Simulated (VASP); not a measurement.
# TiAl3 (Pm-3m) in VASP: further runs, part 2 of 2

VASP 6.6.1. The steps go on from the part before.

## (3) Single point, r2SCAN

POSCAR

```
TiAl3
1.0
    3.9549772764      0.0000000000      0.0000000000
    0.0000000000      3.9549772764      0.0000000000
    0.0000000000      0.0000000000      3.9549772764
Ti Al
1 3
Direct
    0.0000000000      0.0000000000      0.0000000000
    0.5000000000      0.5000000000      0.0000000000
    0.5000000000      0.0000000000      0.5000000000
    0.0000000000      0.5000000000      0.5000000000
```

INCAR.step1

```
ALGO = Normal ; EDIFF = 1E-4
ENCUT = 520 ; GGA = PE
ISMEAR = 0 ; LASPH = True
LCHARG = False ; LREAL = False
LWAVE = True ; NBANDS = 18
NELM = 100 ; PREC = Accurate
SIGMA = 0.1
```

INCAR.step2

```
ALGO = Normal ; EDIFF = 1E-7
ENCUT = 520 ; ISIF = 2
ISMEAR = 0 ; ISTART = 1
LASPH = True ; LCHARG = True
LELF = True ; LMIXTAU = True
LREAL = False ; LVHAR = True
LWAVE = False ; METAGGA = R2SCAN
NBANDS = 18 ; NELM = 100
PREC = Accurate ; SIGMA = 0.1
```

KPOINTS

```
k-points
0
Gamma
  10 10 10
```

Potentials or basis: VASP PAW PBE potentials, release 64 (Ti_sv, Al).

Started as:

```sh
> cat potpaw_PBE.64/Ti_sv/POTCAR potpaw_PBE.64/Al/POTCAR > POTCAR
> cp INCAR.step1 INCAR
> mpirun -np 1 vasp_std > vasp.out
> cp INCAR.step2 INCAR
> mpirun -np 1 vasp_std > vasp.out
```

OUTCAR:

```text
EDIFF = 1E-7
   ENCUT = 520
   ISIF = 2
   ISMEAR = 0
   ISTART = 1
   LASPH = True
   LREAL = False
   METAGGA = R2SCAN
   NELM = 100
   PREC = Accurate

 ion  position               nearest neighbor table
   1  0.000  0.000  0.000-   2 2.80   3 2.80   4 2.80   3 2.80   4 2.80   2 2.80   4 2.80   4 2.80
                             2 2.80   3 2.80   3 2.80   2 2.80
   2  0.500  0.500  0.000-   1 2.80   3 2.80   4 2.80   3 2.80   4 2.80   1 2.80   3 2.80   3 2.80
                             1 2.80   4 2.80   4 2.80   1 2.80
   3  0.500  0.000  0.500-   1 2.80   2 2.80   4 2.80   1 2.80   2 2.80   2 2.80   4 2.80   2 2.80
                             1 2.80   4 2.80   1 2.80   4 2.80
   4  0.000  0.500  0.500-   1 2.80   2 2.80   3 2.80   1 2.80   2 2.80   1 2.80   3 2.80   1 2.80
                             2 2.80   3 2.80   2 2.80   3 2.80

  LATTYP: Found a simple cubic cell.
 ALAT       =     3.9549772764

  Lattice vectors:

 A1 = (   3.9549772764,   0.0000000000,   0.0000000000)
 A2 = (   0.0000000000,   3.9549772764,   0.0000000000)
 A3 = (   0.0000000000,   0.0000000000,   3.9549772764)

Analysis of symmetry for initial positions (statically):
=====================================================================
 Subroutine PRICEL returns:
 Original cell was already a primitive cell.

 Routine SETGRP: Setting up the symmetry group for a
 simple cubic supercell.

 Subroutine GETGRP returns: Found 48 space group operations
 (whereof 48 operations were pure point group operations)
 out of a pool of 48 trial point group operations.

The static configuration has the point symmetry O_h .

Analysis of symmetry for dynamics (positions and initial velocities):
=====================================================================
 Subroutine PRICEL returns:
 Original cell was already a primitive cell.

 Routine SETGRP: Setting up the symmetry group for a
 simple cubic supercell.
[... 128 lines left out ...]
     AMIX     =   0.40;   BMIX     =  1.00
     AMIX_MAG =   1.60;   BMIX_MAG =  1.00
  volume/ion in A,a.u.               =      15.47       104.37
  Fermi-wavevector in a.u.,A,eV,Ry     =   1.142012  2.158089 17.744596  1.304191
  Thomas-Fermi vector in A             =   2.278711
   LORBIT       =      0    0 simple, 1 ext, 2 COOP (PROOUT), +10 PAW based schemes
   METAGGA = R2SCAN    functional components
   LHFCALC =     F    Hartree Fock is set to
   AEXX    =    0.0000 exact exchange contribution
   IVDW    =     0    specifies the selected vdW correction
   LEPSILON=     F    determine dielectric tensor
   LRPA    =     F    only Hartree local field effects (RPA)
 non-spin polarized calculation
 Gauss-broadening in eV      SIGMA  =   0.10
  energy-cutoff  :      520.00
  volume of cell :       61.86
 maximum number of plane-waves:      1743
 NGX is ok and might be reduce to    30

 number of electron      20.9999997 magnetization

 Free energy of the ion-electron system (eV)
  ---------------------------------------------------
  ext. energy  EPLUGINS =         0.00000000
  ---------------------------------------------------
  free energy    TOTEN  =       -34.82286364 eV

  energy without entropy =      -34.81315283  energy(sigma->0) =      -34.81800824

 E-fermi :   9.1961     XC(G=0): -11.5925

 val. band max:        9.1524578627   @ k =   0.4000   0.4000   0.1000
 cond. band min:       9.2002532613   @ k =   0.2000   0.1000   0.0000
 fundamental gap:      0.0477953986
 Fermi energy:         9.1961476871

 k-point     1 :       0.0000    0.0000    0.0000
  band No.  band energies     occupation
      1     -50.1604      2.00000
      2     -25.4267      2.00000
      3     -25.4266      2.00000
      4     -25.4266      2.00000
      5      -2.3252      2.00000
      6       5.9628      2.00000
[... 481 lines left out ...]
      5      -1.2231      2.00000
      6       2.6979      2.00000
[... 10 lines left out ...]
     17      13.6704      0.00000
     18      15.0319      0.00000

 [... further k-points ...]

------------------------ aborting loop because EDIFF is reached ----------------------------------------

  FORCE on cell =-STRESS in cart. coord.  units (eV):
  Direction    XX          YY          ZZ          XY          YZ          ZX
  --------------------------------------------------------------------------------------
  -------------------------------------------------------------------------------------
  Total       -0.0193694     -0.0193694     -0.0193694      0.0000000      0.0000000     -0.0000000
  in kB       -0.5016427     -0.5016427     -0.5016427      0.0000000      0.0000000     -0.0000000
  external PRESSURE =      -0.5016427 kB  Pullay stress =       0.0000000 kB

 VOLUME and BASIS-vectors are now :
 -----------------------------------------------------------------------------
  energy-cutoff  :      520.00
  volume of cell :       61.86
      direct lattice vectors                 reciprocal lattice vectors
     3.954977276  0.000000000  0.000000000     0.252845953  0.000000000  0.000000000
     0.000000000  3.954977276  0.000000000     0.000000000  0.252845953  0.000000000
     0.000000000  0.000000000  3.954977276     0.000000000  0.000000000  0.252845953

 POSITION                                       TOTAL-FORCE (eV/Angst)
 -----------------------------------------------------------------------------------
      0.00000      0.00000      0.00000         0.000000      0.000000      0.000000
      1.97749      1.97749      0.00000         0.000000      0.000000      0.000000
      1.97749      0.00000      1.97749         0.000000      0.000000      0.000000
      0.00000      1.97749      1.97749         0.000000      0.000000      0.000000
 -----------------------------------------------------------------------------------
    total drift:                               -0.000000     -0.000000      0.000000

  FREE ENERGIE OF THE ION-ELECTRON SYSTEM (eV)
  ---------------------------------------------------
  free  energy   TOTEN  =       -34.8228636423 eV

  energy  without entropy=      -34.8131528347  energy(sigma->0) =      -34.81800824
```

It took 2.1 min on 1 thread of AMD EPYC 9R45 (Zen 5), shared host; peak memory 0.18 GiB.

What came out:

| Item | Value |
| --- | --- |
| Free energy | -34.8229 eV |
| Pressure | -0.1 GPa |
| Band gap on the k mesh | zero (an odd number of electrons rules out a gap without spin polarisation) |

Caveat: the PAW data sets were made with another functional, which shifts forces and pressure a little.

## (4) Relaxation of cell and atoms, r2SCAN

POSCAR

```
TiAl3
1.0
    3.9556712500      0.0000000000      0.0000000000
    0.0000000000      3.9556712500      0.0000000000
    0.0000000000      0.0000000000      3.9556712500
Ti Al
1 3
Direct
    0.0000000000      0.0000000000      0.0000000000
    0.5000000000      0.5000000000      0.0000000000
    0.5000000000      0.0000000000      0.5000000000
    0.0000000000      0.5000000000      0.5000000000
```

INCAR.step1

```
PREC = Accurate ; ENCUT = 600
ISMEAR = 0 ; SIGMA = 0.1
LREAL = False ; LASPH = True
NELM = 60 ; GGA = PE
ALGO = Normal ; EDIFF = 1E-4
LWAVE = True ; LCHARG = False
```

INCAR.step2

```
PREC = Accurate ; ENCUT = 600
EDIFF = 1E-7 ; ISMEAR = 0
SIGMA = 0.1 ; LREAL = False
LASPH = True ; NELM = 60
ALGO = Normal ; ISIF = 3
LWAVE = False ; LCHARG = False
METAGGA = R2SCAN ; LMIXTAU = True
IBRION = 2 ; NSW = 100
EDIFFG = -0.002 ; ISTART = 1
```

KPOINTS

```
regular mesh
0
Gamma
  10 10 10
```

Started as:

```sh
> cat potpaw_PBE.64/Ti_sv/POTCAR potpaw_PBE.64/Al/POTCAR > POTCAR
> cp INCAR.step1 INCAR
> mpirun -np 1 vasp_std > vasp.out
> cp INCAR.step2 INCAR
> mpirun -np 1 vasp_std > vasp.out
```

Wall time 3.8 min (1 thread of AMD EPYC 9R45 (Zen 5), shared host); peak memory 0.2 GiB.

Results (log left out):

```yaml
Free_energy: -34.8228 eV
Relaxed_volume: 15.46 Å³/atom
Relaxed_cell: a = 3.954 Å, b = 3.954 Å, c = 3.954 Å, α = 90.00°, β = 90.00°, γ = 90.00°
Space_group_after_relaxing_to_0.1_Å: Pm-3m (No. 221)
Energy_gained_by_relaxing: 0.0 meV/atom
Ionic_steps: 3
Pressure_after_relaxing: 0.0 GPa
Band_gap_on_the_k_mesh: zero (an odd number of electrons rules out a gap without spin polarisation)
```

Final structure:
```xyz
4
Lattice="3.9543 0.0000 0.0000 0.0000 3.9543 0.0000 0.0000 0.0000 3.9543" Properties=species:S:1:pos:R:3 pbc="T T T"
Ti    0.0000    0.0000    0.0000
Al    1.9772    1.9772    0.0000
Al    1.9772    0.0000    1.9772
Al    0.0000    1.9772    1.9772
```

Levels at points of the mesh, in eV from the Fermi level:
```csv
k point,band 6,band 7,band 8,band 9,band 10,band 11,band 12,band 13,band 14
"(0.00, 0.00, 0.00)",-3.23,-3.23,-2.42,-2.42,-2.42,0.11,0.11,0.11,0.63
"(0.50, 0.00, 0.00)",-8.53,-2.48,-2.48,-2.32,0.38,0.66,0.66,0.89,1.17
"(0.50, 0.50, 0.00)",-6.56,-6.56,-5.44,-1.40,-1.40,0.61,1.07,1.08,1.39
"(0.50, 0.50, 0.50)",-5.43,-5.43,-5.43,-3.90,-3.90,-3.90,0.20,1.45,1.45
```

Caveat: the PAW data sets were made with another functional, which shifts forces and pressure a little.

## (5) The runs side by side

| task | cell | k mesh | cutoff (eV) | gap on the mesh (eV) | pressure (GPa) |
| --- | --- | --- | --- | --- | --- |
| single point | a = 3.956 Å, 4 atoms | 4 × 4 × 4 | 520 | none | 0.0 |
| single point | a = 3.955 Å, 4 atoms | 10 × 10 × 10 | 520 | none | -0.1 |
| relaxation of cell and atoms | relaxed from a = 3.956 Å, 4 atoms | 10 × 10 × 10 | 600 | none | 0.0 |

Alike in all rows: level r2SCAN; potentials or basis VASP PAW PBE potentials, release 64 (Ti_sv, Al); no spin polarisation; smearing gaussian 0.1 eV.

Caveats: some runs use coarse meshes; the PAW data sets were made with another functional, which shifts forces and pressure a little.

Absolute energies hang on the potentials; compare differences alone.

The gap in the log of VASP goes by the Fermi energy; the results here count the filled bands.